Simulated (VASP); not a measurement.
# C (P6_3/mmc) in VASP: a series of runs

C is run at these levels: PBE, PBEsol, LDA; tasks: relaxation of cell and atoms.

Program: VASP 6.6.1. These are calculated values, not measurements. Logs are shortened: lines on timing, memory, paths and dates and some standing lists are left out, and cuts for length are marked.

## Step 1: The cell of the first run

It takes space group P6_3/mmc (No. 194, hexagonal). The conventional cell has a = 2.482 Å, b = 2.482 Å, c = 8.107 Å, α = 90.00°, β = 90.00°, γ = 120.00°. C (site symmetry 3m) has 4 C at 1.52 Å within 2.0 Å. C (site symmetry 3m) has 4 C at 1.52 Å within 2.0 Å.

## Step 2: Relaxation of cell and atoms, PBE

The input, INCAR:

```
PREC = Accurate ; ENCUT = 600
EDIFF = 1E-6 ; ISMEAR = -1
SIGMA = 0.02 ; LREAL = F
LASPH = T ; NELM = 80
ALGO = Normal ; ISIF = 3
LWAVE = F ; LCHARG = F
GGA = PE ; IBRION = 2
NSW = 80 ; EDIFFG = -0.005
```

The input, KPOINTS:

```
Automatic mesh
0
Gamma
  12 12 4
```

The input, POSCAR:

```
C
1.0
    2.4821496060      0.0000000000      0.0000000000
   -1.2410748030      2.1496046148      0.0000000000
    0.0000000000      0.0000000000      8.1067006133
C
8
Direct
    0.0000000000      0.0000000000      0.0000000000
    0.3333333333      0.6666666667      0.2500000000
    0.0000000000      0.0000000000      0.5000000000
    0.6666666667      0.3333333333      0.7500000000
    0.0000000000      0.0000000000      0.1875000000
    0.3333333333      0.6666666667      0.4375000000
    0.0000000000      0.0000000000      0.6875000000
    0.6666666667      0.3333333333      0.9375000000
```

Potentials or basis: VASP PAW PBE potentials, release 64 (C).

Started as:

```
$ cat potpaw_PBE.64/C/POTCAR > POTCAR
$ mpirun -np 1 vasp_std > vasp.out
```

OUTCAR:

```text
PREC = Accurate
   ENCUT = 600
   EDIFF = 1E-6
   ISMEAR = -1
   LREAL = F
   LASPH = T
   NELM = 80
   ISIF = 3
   GGA = PE
   IBRION = 2
   NSW = 80
   EDIFFG = -0.005

 ion  position               nearest neighbor table
   1  0.000  0.000  0.000-   8 1.52   8 1.52   8 1.52   5 1.52
   2  0.333  0.667  0.250-   5 1.52   5 1.52   5 1.52   6 1.52
   3  0.000  0.000  0.500-   6 1.52   6 1.52   6 1.52   7 1.52
   4  0.667  0.333  0.750-   7 1.52   7 1.52   7 1.52   8 1.52
   5  0.000  0.000  0.188-   2 1.52   2 1.52   2 1.52   1 1.52
   6  0.333  0.667  0.438-   3 1.52   3 1.52   3 1.52   2 1.52
   7  0.000  0.000  0.688-   4 1.52   4 1.52   4 1.52   3 1.52
   8  0.667  0.333  0.938-   1 1.52   1 1.52   1 1.52   4 1.52

  LATTYP: Found a hexagonal cell.
 ALAT       =     2.4821496060
 C/A-ratio  =     3.2660000000

  Lattice vectors:

 A1 = (   2.4821496060,   0.0000000000,   0.0000000000)
 A2 = (  -1.2410748030,   2.1496046148,   0.0000000000)
 A3 = (   0.0000000000,   0.0000000000,   8.1067006133)

Analysis of symmetry for initial positions (statically):
=====================================================================
 Subroutine PRICEL returns:
 Original cell was already a primitive cell.

 Routine SETGRP: Setting up the symmetry group for a
 hexagonal supercell.

 Subroutine GETGRP returns: Found 24 space group operations
 (whereof  6 operations were pure point group operations)
 out of a pool of 24 trial point group operations.

The static configuration has the point symmetry C_3v.
 The point group associated with its full space group is D_6h.

Analysis of symmetry for dynamics (positions and initial velocities):
=====================================================================
 Subroutine PRICEL returns:
 Original cell was already a primitive cell.

 Routine SETGRP: Setting up the symmetry group for a
 hexagonal supercell.

 Subroutine GETGRP returns: Found 24 space group operations
 (whereof  6 operations were pure point group operations)
 out of a pool of 24 trial point group operations.

The dynamic configuration has the point symmetry C_3v.
 The point group associated with its full space group is D_6h.

 Subroutine INISYM returns: Found 24 space group operations
 (whereof  6 operations are pure point group operations),
 and found     1 'primitive' translations

----------------------------------------------------------------------------------------

                                     Primitive cell

  volume of cell :      43.2544

  direct lattice vectors                    reciprocal lattice vectors
[... 105 lines left out ...]
   ISIF   =      3    stress and relaxation
   ISYM   =      2    0-nonsym 1-usesym 2-fastsym
   POTIM  = 0.5000    time-step for ionic-motion
   TEBEG  =    0.0;   TEEND  =   0.0 temperature during run
   PSTRESS=    0.0 pullay stress
   NELECT =      32.0000    total number of electrons
   NUPDOWN=      -1.0000    fix difference up-down
   EMIN   =  10.00;   EMAX   =-10.00  energy-range for DOS
   EFERMI =   0.00;   METHOD = LEGACY
   ISMEAR =    -1;   SIGMA  =   0.02  broadening in eV -4-tet -1-fermi 0-gaus
   EFERMI_NEDOS =   21; number of points for ismear=-14 and -15
   IALGO  =     38    algorithm
   IMIX   =      4    mixing-type and parameters
     AMIX     =   0.40;   BMIX     =  1.00
     AMIX_MAG =   1.60;   BMIX_MAG =  1.00
  volume/ion in A,a.u.               =       5.41        36.49
  Fermi-wavevector in a.u.,A,eV,Ry     =   1.480635  2.797994 29.827769  2.192279
  Thomas-Fermi vector in A             =   2.594644
   LORBIT       =      0    0 simple, 1 ext, 2 COOP (PROOUT), +10 PAW based schemes
   GGA     = PE    functional components
   LHFCALC =     F    Hartree Fock is set to
   AEXX    =    0.0000 exact exchange contribution
   IVDW    =     0    specifies the selected vdW correction
   LEPSILON=     F    determine dielectric tensor
   LRPA    =     F    only Hartree local field effects (RPA)
 conjugate gradient relaxation of ions
 non-spin polarized calculation
  energy-cutoff  :      600.00
  volume of cell :       43.25
 maximum number of plane-waves:      1477
 NGX is ok and might be reduce to    20

--------------------------------------- Ionic step        1  -------------------------------------------

 number of electron      32.0000000 magnetization

 Free energy of the ion-electron system (eV)
  ---------------------------------------------------
  ext. energy  EPLUGINS =         0.00000000
  ---------------------------------------------------
  free energy    TOTEN  =       -72.47925808 eV

  energy without entropy =      -72.47925808  energy(sigma->0) =      -72.47925808

------------------------ aborting loop because EDIFF is reached ----------------------------------------

  FORCE on cell =-STRESS in cart. coord.  units (eV):
  Direction    XX          YY          ZZ          XY          YZ          ZX
  --------------------------------------------------------------------------------------
  -------------------------------------------------------------------------------------
  Total        5.6249962      5.6249962      9.3893979      0.0000000      0.0000000      0.0000000
  in kB      208.3541437    208.3541437    347.7904492      0.0000000      0.0000000      0.0000000
  external PRESSURE =     254.8329122 kB  Pullay stress =       0.0000000 kB
[... 29 lines left out ...]
--------------------------------------- Ionic step        2  -------------------------------------------

 number of electron      31.9999999 magnetization

 E-fermi :   9.1969     XC(G=0): -12.8814

 val. band max:        8.7913147353   @ k =   0.0000   0.0000   0.0000
 cond. band min:      13.3179807981   @ k =   0.4167   0.0000   0.0000
 fundamental gap:      4.5266660628
 Fermi energy:         9.1968935423

 k-point     1 :       0.0000    0.0000    0.0000
  band No.  band energies     occupation
      1     -11.8457      2.00000
      2     -10.4410      2.00000
      3     -10.0830      2.00000
      4      -6.7309      2.00000
      5      -3.8812      2.00000
      6       2.0470      2.00000
[... 860 lines left out ...]
--------------------------------------- Ionic step        9  -------------------------------------------

 number of electron      31.9999999 magnetization

 Free energy of the ion-electron system (eV)
  ---------------------------------------------------
  ext. energy  EPLUGINS =         0.00000000
  ---------------------------------------------------
  free energy    TOTEN  =       -72.67895616 eV

  energy without entropy =      -72.67895616  energy(sigma->0) =      -72.67895616

 E-fermi :  10.1465     XC(G=0): -13.2222

 val. band max:        9.7813224025   @ k =   0.0000   0.0000   0.0000
 cond. band min:      14.3130027746   @ k =   0.4167   0.0000   0.0000
 fundamental gap:      4.5316803721
 Fermi energy:        10.1464910918

 k-point     1 :       0.0000    0.0000    0.0000
  band No.  band energies     occupation
      1     -11.7674      2.00000
      2     -10.1299      2.00000
      3     -10.0282      2.00000
      4      -6.1262      2.00000
      5      -3.6735      2.00000
      6       2.9616      2.00000
[... 602 lines left out ...]
  FREE ENERGIE OF THE ION-ELECTRON SYSTEM (eV)
  ---------------------------------------------------
  free  energy   TOTEN  =       -72.6789561599 eV

  energy  without entropy=      -72.6789561599  energy(sigma->0) =      -72.67895616

 reached required accuracy - stopping structural energy minimisation
```

CONTCAR:

```text
C
   1.00000000000000
     2.5183749334303500    0.0000000000000000    0.0000000000000000
    -1.2591874667151750    2.1809766686155503   -0.0000000000000000
    -0.0000000000000000    0.0000000000000000    8.3054687773763050
  C
     8
Direct
     0.0000000000000000    0.0000000000000000    0.0007728832875811
     0.3333333332999970    0.6666666667000030    0.2492924303398612
     0.0000000000000000    0.0000000000000000    0.5007728832875812
     0.6666666667000030    0.3333333332999970    0.7492924303398611
     0.0000000000000000    0.0000000000000000    0.1867271167124190
     0.3333333332999970    0.6666666667000030    0.4382075696601387
     0.0000000000000000    1.0000000000000000    0.6867271167124188
     0.6666666667000030    0.3333333332999970    0.9382075696601389

  0.00000000E+00  0.00000000E+00  0.00000000E+00
  0.00000000E+00  0.00000000E+00  0.00000000E+00
  0.00000000E+00  0.00000000E+00  0.00000000E+00
  0.00000000E+00  0.00000000E+00  0.00000000E+00
  0.00000000E+00  0.00000000E+00  0.00000000E+00
  0.00000000E+00  0.00000000E+00  0.00000000E+00
  0.00000000E+00  0.00000000E+00  0.00000000E+00
  0.00000000E+00  0.00000000E+00  0.00000000E+00
```

It took 3.2 min on 1 thread of Intel Xeon Platinum 8259CL at 2.50GHz (Skylake/Cascade Lake), shared host; peak memory 0.19 GiB.

What came out:

```yaml
Free_energy: -72.6790 eV
Relaxed_volume: 5.70 Å³/atom
Relaxed_cell: a = 2.518 Å, b = 2.518 Å, c = 8.305 Å, α = 90.00°, β = 90.00°, γ = 120.00°
Space_group_after_relaxing_to_0.1_Å: P6_3/mmc (No. 194)
Energy_gained_by_relaxing: 25.0 meV/atom
Ionic_steps: 9
Pressure_after_relaxing: 0.0 GPa
Band_gap_on_the_k_mesh: 4.53 eV (least direct gap 5.29 eV)
```

Forces on the atoms (eV/Å):
```
C    0.000  0.000  0.001
C    0.000  0.000 -0.002
C    0.000  0.000  0.001
C    0.000  0.000 -0.002
C    0.000  0.000 -0.001
C    0.000  0.000  0.002
C    0.000  0.000 -0.001
C    0.000  0.000  0.002
```

Step by step:
```csv
step,energy change (eV),largest force (eV/Å),pressure (GPa),volume (Å³)
1,0.0000,0.3600,25.48,43.25
2,0.1132,0.5332,-25.81,48.86
3,-0.1990,0.0936,-0.12,45.63
4,-0.1991,0.0872,0.34,45.58
5,-0.1990,0.0962,-0.43,45.66
6,-0.1997,0.0061,-0.03,45.62
7,-0.1997,0.0060,-0.04,45.62
8,-0.1997,0.0103,0.00,45.61
9,-0.1997,0.0021,-0.01,45.62
```

Final structure:
```
CELL_PARAMETERS angstrom
2.51837 0.00000 0.00000
-1.25919 2.18098 0.00000
0.00000 0.00000 8.30547
ATOMIC_POSITIONS crystal
C 0.00000 0.00000 0.00077
C 0.33333 0.66667 0.24929
C 0.00000 0.00000 0.50077
C 0.66667 0.33333 0.74929
C 0.00000 0.00000 0.18673
C 0.33333 0.66667 0.43821
C 0.00000 0.00000 0.68673
C 0.66667 0.33333 0.93821
```

Levels at points of the mesh, in eV from the valence-band top:
| k point | band 14 | band 15 | band 16 | band 17 | band 18 | band 19 |
| --- | --- | --- | --- | --- | --- | --- |
| (0.00, 0.00, 0.00) | -0.22 | 0.00 | 0.00 | 5.29 | 5.29 | 5.46 |
| (0.50, 0.00, 0.00) | -4.65 | -3.66 | -2.95 | 4.60 | 5.57 | 5.98 |
| (0.00, 0.00, 0.50) | -0.65 | -0.65 | -0.65 | 6.06 | 6.06 | 6.06 |
| (0.50, 0.00, 0.50) | -4.71 | -3.64 | -3.64 | 4.94 | 4.94 | 6.98 |

A k mesh can miss the band edges.

[end of part 1 of 2]
